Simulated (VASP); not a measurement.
# GaSb (I-4m2) in VASP: notebook

Runs on GaSb. Level: PBE. Tasks: single point.

Program: VASP 6.6.1. These are calculated values, not measurements. Logs are shortened: lines on timing, memory, paths and dates and some standing lists are left out, and cuts for length are marked.

## (1) The cell of the first run

It takes space group I-4m2 (No. 119, tetragonal). The conventional cell has a = 5.716 Å, b = 5.716 Å, c = 3.004 Å, α = 90.00°, β = 90.00°, γ = 90.00°. Ga (site symmetry -4m2) has 8 Sb at 2.95 to 3.64 Å and 2 Ga at 3.00 Å within 3.9 Å. Within 3.9 Å of Sb (site symmetry -4m2) lie 8 Ga at 2.95 to 3.64 Å and 2 Sb at 3.00 Å.

## (2) Single point, PBE

Contents of INCAR:

```
PREC = Accurate
ENCUT = 520
EDIFF = 1E-6
ISMEAR = 0
SIGMA = 0.15
LREAL = False
LASPH = True
NELM = 100
ALGO = Normal
ISIF = 2
LWAVE = False
LCHARG = False
GGA = PE
NBANDS = 16
```

Contents of KPOINTS:

```
regular mesh
0
Gamma
  16 16 16
```

Contents of POSCAR:

```
GaSb
1.0
   -2.8579500000      2.8579500000      1.5020500000
    2.8579500000     -2.8579500000      1.5020500000
    2.8579500000      2.8579500000     -1.5020500000
Ga Sb
1 1
Direct
    0.2500000000      0.7500000000      0.5000000000
    0.0000000000      0.0000000000      0.0000000000
```

Potentials or basis: VASP PAW PBE potentials, release 64 (Ga_d, Sb).

Started as:

```
$ cat potpaw_PBE.64/Ga_d/POTCAR potpaw_PBE.64/Sb/POTCAR > POTCAR
$ mpirun -np 1 vasp_std > vasp.out
```

OUTCAR:

```text
PREC = Accurate
   ENCUT = 520
   EDIFF = 1E-6
   ISMEAR = 0
   LREAL = False
   LASPH = True
   NELM = 100
   ISIF = 2
   GGA = PE

 ion  position               nearest neighbor table
   1  0.250  0.750  0.500-   2 2.95   2 2.95   2 2.95   2 2.95
   2  0.000  0.000  0.000-   1 2.95   1 2.95   1 2.95   1 2.95

  LATTYP: Found a body centered tetragonal cell.
 ALAT       =     5.7159000000
 C/A-ratio  =     0.5255690267

  Lattice vectors:

 A1 = (  -2.8579500000,   2.8579500000,   1.5020500000)
 A2 = (   2.8579500000,  -2.8579500000,   1.5020500000)
 A3 = (   2.8579500000,   2.8579500000,  -1.5020500000)

Analysis of symmetry for initial positions (statically):
=====================================================================
 Subroutine PRICEL returns:
 Original cell was already a primitive cell.

 Routine SETGRP: Setting up the symmetry group for a
 body centered tetragonal supercell.

 Subroutine GETGRP returns: Found  8 space group operations
 (whereof  8 operations were pure point group operations)
 out of a pool of 16 trial point group operations.

The static configuration has the point symmetry D_2d.

Analysis of symmetry for dynamics (positions and initial velocities):
=====================================================================
 Subroutine PRICEL returns:
 Original cell was already a primitive cell.

 Routine SETGRP: Setting up the symmetry group for a
 body centered tetragonal supercell.

 Subroutine GETGRP returns: Found  8 space group operations
 (whereof  8 operations were pure point group operations)
 out of a pool of 16 trial point group operations.

The dynamic configuration has the point symmetry D_2d.

 Subroutine INISYM returns: Found  8 space group operations
 (whereof  8 operations are pure point group operations),
 and found     1 'primitive' translations

----------------------------------------------------------------------------------------

                                     Primitive cell

  volume of cell :      49.0742

  direct lattice vectors                    reciprocal lattice vectors
    -2.857950000  2.857950000  1.502050000     0.000000000  0.174950576  0.332878400
     2.857950000 -2.857950000  1.502050000     0.174950576  0.000000000  0.332878400
     2.857950000  2.857950000 -1.502050000     0.174950576  0.174950576  0.000000000

  length of vectors
     4.311833787  4.311833787  4.311833787     0.376052833  0.376052833  0.247417478

  position of ions in fractional coordinates (direct lattice)
     0.250000000  0.750000000  0.500000000
     0.000000000  0.000000000  0.000000000

  ion indices of the primitive-cell ions
   primitive index   ion index
                 1           1
                 2           2

----------------------------------------------------------------------------------------

 KPOINTS: regular mesh

Automatic generation of k-mesh.
 Grid dimensions read from file:
 generate k-points for:   16   16   16

 Generating k-lattice:

  Cartesian coordinates                     Fractional coordinates (reciprocal lattice)
     0.000000000  0.010934411  0.020804900     0.062500000  0.000000000  0.000000000
     0.010934411  0.000000000  0.020804900     0.000000000  0.062500000  0.000000000
     0.010934411  0.010934411  0.000000000     0.000000000  0.000000000  0.062500000

  Length of vectors
     0.023503302  0.023503302  0.015463592

  Shift w.r.t. Gamma in fractional coordinates (k-lattice)
     0.000000000  0.000000000  0.000000000

 Subroutine IBZKPT returns following result:
 ===========================================

 Found    349 irreducible k-points:

 Following reciprocal coordinates:
            Coordinates               Weight
  0.000000  0.000000  0.000000      1.000000
  0.062500  0.000000  0.000000      8.000000
  0.125000  0.000000  0.000000      8.000000
  0.187500  0.000000  0.000000      8.000000
  0.250000  0.000000  0.000000      8.000000
  0.312500  0.000000  0.000000      8.000000
[... 16 lines left out ...]
 -0.125000  0.062500  0.000000     16.000000
 -0.062500  0.062500  0.000000      4.000000
 [... further k-points ...]
   k-points           NKPTS =    349   k-points in BZ     NKDIM =    349   number of bands    NBANDS=     16
   number of dos      NEDOS =    301   number of ions     NIONS =      2
   total plane-waves  NPLWV =  32768
   dimension x,y,z NGX =    32 NGY =   32 NGZ =   32
   dimension x,y,z NGXF=    64 NGYF=   64 NGZF=   64
   ions per type =               1   1
   NGX,Y,Z   is equivalent  to a cutoff of  12.34, 12.34, 12.34 a.u.
   NGXF,Y,Z  is equivalent  to a cutoff of  24.68, 24.68, 24.68 a.u.
 SYSTEM =  unknown system
   PREC   = accura    normal or accurate (medium, high low for compatibility)
   ISTART =      0    job   : 0-new  1-cont  2-samecut
   ICHARG =      2    charge: 1-file 2-atom 10-const
   ISPIN  =      1    spin polarized calculation?
   LNONCOLLINEAR =      F non collinear calculations
   LSORBIT =      F    spin-orbit coupling
   LASPH  =      T    aspherical Exc in radial PAW
   ENCUT  =  520.0 eV  38.22 Ry    6.18 a.u.   8.02  8.02  8.02*2*pi/ulx,y,z
   NELM   =    100;   NELMIN=  2; NELMDL= -5     # of ELM steps
   EDIFF  = 0.1E-05   stopping-criterion for ELM
   LREAL  =      F    real-space projection
   EDIFFG = 0.1E-04   stopping-criterion for IOM
   NSW    =      0    number of steps for IOM
   IBRION =     -1    ionic relax: 0-MD 1-quasi-New 2-CG
   NFREE  =      0    steps in history (QN), initial steepest desc. (CG)
   ISIF   =      2    stress and relaxation
   ISYM   =      2    0-nonsym 1-usesym 2-fastsym
   POTIM  = 0.5000    time-step for ionic-motion
   TEBEG  =    0.0;   TEEND  =   0.0 temperature during run
   PSTRESS=    0.0 pullay stress
   NELECT =      18.0000    total number of electrons
   NUPDOWN=      -1.0000    fix difference up-down
   EMIN   =  10.00;   EMAX   =-10.00  energy-range for DOS
   EFERMI =   0.00;   METHOD = LEGACY
   ISMEAR =     0;   SIGMA  =   0.15  broadening in eV -4-tet -1-fermi 0-gaus
   EFERMI_NEDOS =   21; number of points for ismear=-14 and -15
   IALGO  =     38    algorithm
   IMIX   =      4    mixing-type and parameters
     AMIX     =   0.40;   BMIX     =  1.00
     AMIX_MAG =   1.60;   BMIX_MAG =  1.00
  volume/ion in A,a.u.               =      24.54       165.58
  Fermi-wavevector in a.u.,A,eV,Ry     =   1.171875  2.214522 18.684744  1.373290
  Thomas-Fermi vector in A             =   2.308312
   LORBIT       =      0    0 simple, 1 ext, 2 COOP (PROOUT), +10 PAW based schemes
   GGA     = PE    functional components
   LHFCALC =     F    Hartree Fock is set to
   AEXX    =    0.0000 exact exchange contribution
   IVDW    =     0    specifies the selected vdW correction
   LEPSILON=     F    determine dielectric tensor
   LRPA    =     F    only Hartree local field effects (RPA)
 non-spin polarized calculation
 Gauss-broadening in eV      SIGMA  =   0.15
  energy-cutoff  :      520.00
  volume of cell :       49.07
 maximum number of plane-waves:      1346
   NGX = 17   NGY = 17   NGZ = 17

 number of electron      18.0000008 magnetization

 Free energy of the ion-electron system (eV)
  ---------------------------------------------------
  ext. energy  EPLUGINS =         0.00000000
  ---------------------------------------------------
  free energy    TOTEN  =        -6.95659958 eV

  energy without entropy =       -6.94708050  energy(sigma->0) =       -6.95184004

 E-fermi :   6.3671     XC(G=0): -10.1582

 val. band max:        6.3656850785   @ k =  -0.2500  -0.3125   0.0625
 cond. band min:       6.3719196463   @ k =   0.3125   0.1250   0.0000
 fundamental gap:      0.0062345678
 Fermi energy:         6.3670656446

 k-point     1 :       0.0000    0.0000    0.0000
  band No.  band energies     occupation
      1      -8.5750      2.00000
      2      -8.4580      2.00000
      3      -8.4526      2.00000
      4      -8.4078      2.00000
      5      -8.4078      2.00000
      6      -5.5244      2.00000
[... 8 lines left out ...]
     15      16.2462      0.00000
     16      16.5003      0.00000

 k-point     2 :       0.0625    0.0000    0.0000
  band No.  band energies     occupation
      1      -8.5673      2.00000
      2      -8.4581      2.00000
      3      -8.4517      2.00000
      4      -8.4111      2.00000
      5      -8.4111      2.00000
      6      -5.4434      2.00000
[... 8 lines left out ...]
     15      16.1546      0.00000
     16      16.9069      0.00000

 k-point     3 :       0.1250    0.0000    0.0000
  band No.  band energies     occupation
      1      -8.5453      2.00000
      2      -8.4584      2.00000
      3      -8.4493      2.00000
      4      -8.4206      2.00000
      5      -8.4205      2.00000
      6      -5.2007      2.00000
[... 8 lines left out ...]
     15      15.8533      0.00000
     16      16.0923      0.00000

 k-point     4 :       0.1875    0.0000    0.0000
  band No.  band energies     occupation
      1      -8.5125      2.00000
      2      -8.4590      2.00000
      3      -8.4462      2.00000
      4      -8.4347      2.00000
      5      -8.4339      2.00000
      6      -4.7974      2.00000
[... 8 lines left out ...]
     15      14.9328      0.00000
     16      15.3174      0.00000

 k-point     5 :       0.2500    0.0000    0.0000
  band No.  band energies     occupation
      1      -8.4752      2.00000
      2      -8.4600      2.00000
      3      -8.4532      2.00000
      4      -8.4498      2.00000
      5      -8.4390      2.00000
      6      -4.2376      2.00000
[... 8 lines left out ...]
     15      14.1401      0.00000
     16      15.3175      0.00000

 k-point     6 :       0.3125    0.0000    0.0000
  band No.  band energies     occupation
      1      -8.4729      2.00000
      2      -8.4692      2.00000
      3      -8.4580      2.00000
      4      -8.4351      2.00000
      5      -8.4327      2.00000
      6      -3.5311      2.00000
[... 8 lines left out ...]
     15      13.5696      0.00000
     16      15.8135      0.00000

 k-point     7 :       0.3750    0.0000    0.0000
  band No.  band energies     occupation
      1      -8.4862      2.00000
      2      -8.4831      2.00000
      3      -8.4590      2.00000
      4      -8.4313      2.00000
      5      -8.4002      2.00000
      6      -2.7049      2.00000
[... 8 lines left out ...]
     15      14.1476      0.00000
     16      16.5335      0.00000

 k-point     8 :       0.4375    0.0000    0.0000
  band No.  band energies     occupation
      1      -8.4956      2.00000
      2      -8.4925      2.00000
      3      -8.4594      2.00000
      4      -8.4287      2.00000
      5      -8.3782      2.00000
      6      -1.8516      2.00000
[... 8 lines left out ...]
     15      15.5544      0.00000
     16      16.9034      0.00000

 k-point     9 :       0.5000    0.0000    0.0000
  band No.  band energies     occupation
      1      -8.4989      2.00000
      2      -8.4958      2.00000
      3      -8.4595      2.00000
      4      -8.4278      2.00000
      5      -8.3705      2.00000
      6      -1.3753      2.00000
[... 8 lines left out ...]
     15      16.0435      0.00000
     16      16.8323      0.00000
[... 172 lines left out ...]
 k-point    19 :      -0.3750    0.0625    0.0000
  band No.  band energies     occupation
      1      -8.4742      2.00000
      2      -8.4693      2.00000
      3      -8.4590      2.00000
      4      -8.4341      2.00000
      5      -8.4314      2.00000
      6      -3.3672      2.00000
[... 8 lines left out ...]
     15      14.1032      0.00000
     16      15.6591      0.00000

 k-point    20 :      -0.3125    0.0625    0.0000
  band No.  band energies     occupation
      1      -8.4750      2.00000
      2      -8.4619      2.00000
      3      -8.4535      2.00000
      4      -8.4494      2.00000
      5      -8.4374      2.00000
      6      -4.0947      2.00000
[... 8 lines left out ...]
     15      14.5903      0.00000
     16      15.1911      0.00000

 k-point    21 :      -0.2500    0.0625    0.0000
  band No.  band energies     occupation
      1      -8.5117      2.00000
      2      -8.4611      2.00000
      3      -8.4455      2.00000
      4      -8.4347      2.00000
      5      -8.4331      2.00000
      6      -4.6802      2.00000
[... 8 lines left out ...]
     15      15.1715      0.00000
     16      15.4327      0.00000

 k-point    22 :      -0.1875    0.0625    0.0000
  band No.  band energies     occupation
      1      -8.5446      2.00000
      2      -8.4601      2.00000
      3      -8.4483      2.00000
      4      -8.4207      2.00000
      5      -8.4201      2.00000
      6      -5.1116      2.00000
[... 8 lines left out ...]
     15      15.9665      0.00000
     16      16.3179      0.00000

 k-point    23 :      -0.1250    0.0625    0.0000
  band No.  band energies     occupation
      1      -8.5668      2.00000
      2      -8.4593      2.00000
      3      -8.4510      2.00000
      4      -8.4112      2.00000
      5      -8.4108      2.00000
      6      -5.3837      2.00000
[... 8 lines left out ...]
     15      16.4596      0.00000
     16      17.0587      0.00000

 k-point    24 :      -0.0625    0.0625    0.0000
  band No.  band energies     occupation
      1      -8.5747      2.00000
      2      -8.4586      2.00000
      3      -8.4522      2.00000
      4      -8.4078      2.00000
      5      -8.4076      2.00000
      6      -5.4945      2.00000
[... 8 lines left out ...]
     15      16.4147      0.00000
     16      16.5753      0.00000

 [... further k-points ...]

------------------------ aborting loop because EDIFF is reached ----------------------------------------

  FORCE on cell =-STRESS in cart. coord.  units (eV):
  Direction    XX          YY          ZZ          XY          YZ          ZX
  --------------------------------------------------------------------------------------
  -------------------------------------------------------------------------------------
  Total       -0.6365545     -0.6365545      0.8025189      0.0000000      0.0000000      0.0000000
  in kB      -20.7822481    -20.7822481     26.2006599      0.0000000      0.0000000      0.0000000
  external PRESSURE =      -5.1212788 kB  Pullay stress =       0.0000000 kB

 VOLUME and BASIS-vectors are now :
 -----------------------------------------------------------------------------
  energy-cutoff  :      520.00
  volume of cell :       49.07
      direct lattice vectors                 reciprocal lattice vectors
    -2.857950000  2.857950000  1.502050000     0.000000000  0.174950576  0.332878400
     2.857950000 -2.857950000  1.502050000     0.174950576  0.000000000  0.332878400
     2.857950000  2.857950000 -1.502050000     0.174950576  0.174950576  0.000000000

 POSITION                                       TOTAL-FORCE (eV/Angst)
 -----------------------------------------------------------------------------------
      2.85795      0.00000      0.75103        -0.000000      0.000000      0.000000
      0.00000      0.00000      0.00000         0.000000     -0.000000     -0.000000
 -----------------------------------------------------------------------------------
    total drift:                                0.000000     -0.000000      0.000000

  FREE ENERGIE OF THE ION-ELECTRON SYSTEM (eV)
  ---------------------------------------------------
  free  energy   TOTEN  =        -6.9565995841 eV

  energy  without entropy=       -6.9470805010  energy(sigma->0) =       -6.95184004
```

It took 84 s on 1 thread of Intel Xeon Platinum 8488C (Sapphire Rapids), shared host; peak memory 0.4 GiB.

What came out:

```yaml
Free_energy: -6.9566 eV
Pressure: -0.5 GPa
Band_gap_on_the_k_mesh: zero (bands 9 and 10 overlap by 4.15 eV)
```

Levels at points of the mesh, in eV from the Fermi level:
| k point | band 5 | band 6 | band 7 | band 8 | band 9 | band 10 | band 11 | band 12 | band 13 | band 14 |
| --- | --- | --- | --- | --- | --- | --- | --- | --- | --- | --- |
| (0.00, 0.00, 0.00) | -14.77 | -11.89 | -3.88 | -2.18 | -2.18 | 3.14 | 6.31 | 6.34 | 6.34 | 8.66 |
| (0.50, 0.00, 0.00) | -14.74 | -7.74 | -5.32 | -2.59 | -1.25 | -1.03 | 2.57 | 3.06 | 4.85 | 7.47 |
| (0.50, 0.50, 0.00) | -14.77 | -10.68 | -8.00 | -0.49 | 1.28 | 1.48 | 1.65 | 5.82 | 7.98 | 9.63 |
| (0.50, 0.50, 0.50) | -14.77 | -9.78 | -6.21 | -4.93 | -4.93 | 5.06 | 6.62 | 9.09 | 9.09 | 12.50 |

Caveat: spin-orbit coupling is left out, which moves the levels of the heavy elements.

(Continued in part 2 of 2.)
